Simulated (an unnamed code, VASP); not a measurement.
This is a calculation of LiF for the unnamed code.

File input.yaml:

```yaml
crystal:
  lattice:
    - [3.0609398175, 0.0, 0.0]
    - [-1.5304699087, 2.6508516414, 0.0]
    - [0.0, 0.0, 4.80732457]
  atoms:
    - { symbol: F, position: [0.6666666667, 0.3333333333, 0.49384374] }
    - { symbol: F, position: [0.3333333333, 0.6666666667, 0.99384374] }
    - { symbol: Li, position: [0.6666666667, 0.3333333333, 0.88115426] }
    - { symbol: Li, position: [0.3333333333, 0.6666666667, 0.38115426] }
hamiltonian:
  xc: pbe
  pseudopotentials: { kind: paw }
kpoints:
  mp_grid: { grid: [10, 10, 6] }
scf:
  occupations: { method: fermi_dirac, width: 0.05 }
output:
  forces: true
  stress: true
  eigenvalues: true
```

Potentials or basis: unnamed-code PAW.

The run is started by

```sh
$ dft run input.yaml --threads 2 --pin off --max-ram 5120MiB --backend cpu --events-out ev --progress --plain --runs-dir out
```

Problem. Translate it to VASP 6.6.1. Potentials there: VASP PAW PBE potentials, release 64 (F, Li_sv).

Solution. As run (the cutoff follows the program's own potentials):

The input INCAR:

```
SYSTEM = LiF
ALGO = Normal
EDIFF = 1E-6
ENCUT = 520
GGA = PE
ISIF = 2
ISMEAR = -1
LASPH = .TRUE.
LCHARG = .TRUE.
LELF = .TRUE.
LREAL = .FALSE.
LVHAR = .TRUE.
LWAVE = .FALSE.
NBANDS = 18
NELM = 100
PREC = Accurate
SIGMA = 0.05
```

File KPOINTS:

```
k-points
0
G
  10 10 6
  0 0 0
```

POSCAR

```
LiF
1.0
    3.0609398175      0.0000000000      0.0000000000
   -1.5304699087      2.6508516414      0.0000000000
    0.0000000000      0.0000000000      4.8073245700
F Li
2 2
Direct
    0.6666666667      0.3333333333      0.4938437400
    0.3333333333      0.6666666667      0.9938437400
    0.6666666667      0.3333333333      0.8811542600
    0.3333333333      0.6666666667      0.3811542600
```

Potentials or basis: VASP PAW PBE potentials, release 64 (F, Li_sv).

The run is started by

```sh
$ cat potpaw_PBE.64/F/POTCAR potpaw_PBE.64/Li_sv/POTCAR > POTCAR
$ mpirun -np 1 vasp_std > vasp.out
```

Both were run:

|  | VASP | unnamed code | unnamed code less VASP |
| --- | --- | --- | --- |
| gap on the k mesh at the Fermi level (eV) | 7.91 | 7.92 | +0.013 |
| least direct gap on the mesh (eV) | 7.91 | 7.92 | +0.013 |

The functional is the same, so the differences come from potentials, cutoffs and numerics.

Noted on VASP's run: the cutoff is under 1.25 times that of the potentials, so the pressure is a little rough.

How long it took:

|  | unnamed code | VASP |
| --- | --- | --- |
| wall time | 1.1 s | not given |
| run on | 2 threads | 1 core |
| processor | Arm Neoverse V2 | Intel Xeon Platinum 8259CL (Skylake/Cascade Lake) |
| launch command | `dft run input.yaml --threads 2 --pin off --max-ram 5120MiB --backend cpu --events-out ev --progress --plain --runs-dir out` | `mpirun -np 1 vasp_std > vasp.out` |

Each time is that of a single run on a host shared with other jobs, which can slow it. A run may also have computed things that aren't shown. The unnamed code was a development build. These times show the scale of the cost.
